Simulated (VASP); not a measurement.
Runs of VASP 6.6.1 on Ta2Si. The typed cell holds 6 atoms: a = 5.054 Å, b = 4.996 Å, c = 5.042 Å, α = 103.36°, β = 105.83°, γ = 120.21°. 

```tsv
k mesh	gap on the mesh (eV)	pressure (GPa)	largest force (eV/Å)
4 × 4 × 4	none	5.1	4.04
4 × 4 × 2	none	5.4	4.19
1 × 1 × 1	-	12.0	5.68
2 × 2 × 2	none	(a)	4.08
6 × 6 × 6	none	5.1	4.10
```

Alike in all rows: task single point; level PBEsol; potentials or basis VASP PAW PBE potentials, release 64 (Ta_pv, Si); no spin polarisation; cell as given; cutoff (eV) 520; smearing gaussian 0.1 eV.

**Question.** Fill in the values left out.

**Answer.** (a) 6.3.

Caveats: some runs use coarse meshes; the PAW data sets were made with another functional, which shifts forces and pressure a little; spin-orbit coupling is left out, which moves the levels of the heavy elements; the stress differs along the axes, from 1 to 9 GPa (at least some runs).

A k mesh can miss the band edges, and the runs leave out spin-orbit coupling on Ta.

A gap of «none» marks levels without a gap at the run's occupations.

Run times: 5 timed runs behind this (PBEsol single point; inputs of 6 atoms) needed 7.5 s to 4.3 min of wall time each (median 49 s), on one MPI rank of AMD EPYC 9R45 (Zen 5). Launch command of the longest: `mpirun -np 1 vasp_std > vasp.out`. The hosts were shared with other jobs, which can slow a run.
